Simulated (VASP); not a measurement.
Set up this calculation in VASP 6.6.1, as the native input.

```
Task                   : relaxation of cell and atoms
Functional             : PBE
Potentials or basis    : VASP PAW PBE potentials, release 64 (Na_pv, Pt, Br, O)
Cutoff                 : 600 eV
k mesh                 : 3 × 3 × 2
Occupations            : gaussian, width 0.15 eV
Spin                   : no spin polarisation
Dipole correction      : no
Further INCAR settings : ALGO = Normal; EDIFF = 1e-07; IBRION = 2; EDIFFG = -0.08; NSW = 36; ISIF = 3
```

The structure of NaPt2BrO2 lies in POSCAR:

```
NaPt2BrO2
1.0
    3.8929723300      0.0000000000      0.0000000000
    0.0000000000      3.8929723300      0.0000000000
    0.0000000000      0.0000000000      6.6876106200
Na Pt Br O
1 2 1 2
Direct
    0.0000000000      0.0000000000      0.5000000000
    0.5000000000      0.5000000000      0.7395979800
    0.5000000000      0.5000000000      0.2604020200
    0.0000000000      0.0000000000      0.0000000000
    0.0000000000      0.5000000000      0.5000000000
    0.5000000000      0.0000000000      0.5000000000
```

The cell was generated, and may not be a known phase.

One way to write it, as run:

INCAR

```
SYSTEM = NaPt2BrO2
  ALGO = Normal
  EDIFF = 1E-7
  EDIFFG = -0.08
  ENCUT = 600
  GGA = PE
  GGA_COMPAT = .False.
  IBRION = 2
  ISIF = 3
  ISMEAR = 0
  LASPH = .True.
  LCHARG = .False.
  LREAL = .False.
  LWAVE = .False.
  NELM = 120
  NELMIN = 4
  NSW = 36
  PREC = Accurate
  SIGMA = 0.15
```

KPOINTS

```
k-points
0
Gamma
  3 3 2
  0 0 0
```

Potentials or basis: VASP PAW PBE potentials, release 64 (Na_pv, Pt, Br, O).

Launch:

```bash
$ cat potpaw_PBE.64/Na_pv/POTCAR potpaw_PBE.64/Pt/POTCAR potpaw_PBE.64/Br/POTCAR potpaw_PBE.64/O/POTCAR > POTCAR
$ mpirun -np 1 vasp_std > vasp.out
```

Results of the run:

The relaxed volume is 15.09 Å³/atom and the relaxed cell is a = 4.149 Å, b = 4.149 Å, c = 5.261 Å, α = 90.00°, β = 90.00°, γ = 90.00°. The space group after relaxing (to 0.1 Å) is P4/mmm (No. 123), the energy gained by relaxing is 349.2 meV/atom and the ionic steps are 10. The pressure after relaxing is -0.5 GPa and the largest force after relaxing is 0.015 eV/Å. The band gap on the k mesh is zero (bands 23 and 24 overlap by 0.59 eV).

Caveat: the k points lie up to 0.60 Å⁻¹ apart in the final cell, too coarse for converged energies and pressures of a metal; a cell axis changed by over 15 % at a fixed basis, so the end point is rough; spin-orbit coupling is left out, which moves the levels of the heavy elements.

Wall time 3.6 min on 1 thread of Intel Xeon 8481C (shared host), peak memory 0.25 GiB.
